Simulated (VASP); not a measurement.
Runs of VASP 6.6.1 on LaP. The structure is that of space group Fm-3m (No. 225), or close to it. The cells are those of the table. 

```tsv
cell	k mesh	gap on the mesh (eV)	pressure (GPa)
a = 4.125 Å, angles 60.0°, 2 atoms	14 × 14 × 14	none	(a)
a = 4.038 Å, angles 60.0°, 2 atoms	14 × 14 × 14	none	12.0
a = 3.961 Å, angles 60.0°, 2 atoms	14 × 14 × 14	none	20.0
a = 3.961 Å, angles 60.0°, 2 atoms	12 × 12 × 12	none	19.9
a = 4.199 Å, angles 60.0°, 2 atoms	14 × 14 × 14	none	(b)
```

Alike in all rows: task single point; level LDA; potentials or basis VASP PAW LDA potentials, release 64 (La, P); no spin polarisation; cutoff (eV) 500; smearing gaussian 0.1 eV.

Estimate the missing entries.

(a) 4.8; (b) 0.0.

Caveats: semilocal functionals underestimate gaps, and a narrow one can read as zero; spin-orbit coupling is left out, which moves the levels of the heavy elements; the cell stands under pressure (at least some runs).

A k mesh can miss the band edges, and the runs leave out spin-orbit coupling on La.

A gap of «none» marks levels without a gap at the run's occupations.

Run times: 5 timed runs behind this (LDA single point; inputs of 2 atoms) took 32 s to 2.5 min of wall time each (median 70 s), on one MPI rank of Intel Xeon (Emerald Rapids) or Intel Xeon 8481C. Launch command: `mpirun -np 1 vasp_std > vasp.out`. The hosts were shared, so the times are rough.
